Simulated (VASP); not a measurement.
The system is Li3Au.

```
Au Li
1.0
     3.97000    0.00000    0.00000
     0.00000    3.97000    0.00000
     0.00000    0.00000    3.97000
Au Li
1 3
Direct
  0.00000 0.00000 0.00000
  0.00000 0.50000 0.50000
  0.50000 0.00000 0.50000
  0.50000 0.50000 0.00000
```

```yaml
Program: VASP 6.6.1
Task: relaxation of cell and atoms
Functional: LDA
Potentials_or_basis: VASP PAW LDA potentials, release 64 (Au, Li_sv)
Cutoff: 750 eV
k_mesh: 5 × 5 × 5
Occupations: fermi-dirac, width 0.05 eV
Spin: no spin polarisation
```

At the start: pressure -2.9 GPa; volume 15.64 Å³/atom.

Problem. How do energy, volume and symmetry change on relaxing?

Solution. Over 3 steps the energy falls by 11.6 meV/atom and the volume is 14.48 Å³/atom (-7.4 %); space group Pm-3m (No. 221, to 0.1 Å) before and after.

The path:
```tsv
step	energy change (eV)	largest force (eV/Å)	pressure (GPa)	volume (Å³)
1	0.0000	0.0000	-2.88	62.57
2	-0.0350	0.0000	-1.54	60.06
3	-0.0465	0.0000	-0.12	57.91
```

Final structure:
```
Au Li
1.0
     3.86895    0.00000    0.00000
     0.00000    3.86895    0.00000
     0.00000    0.00000    3.86895
Au Li
1 3
Cartesian
  0.0000 0.0000 0.0000
  0.0000 1.9345 1.9345
  1.9345 0.0000 1.9345
  1.9345 1.9345 0.0000
```

Cost: the LDA cell relaxation behind this (4 atoms in its input) took 29 s on one MPI rank of Intel Xeon (Emerald Rapids). Command: `mpirun -np 1 vasp_std > vasp.out`. The host was shared, so the time is rough.
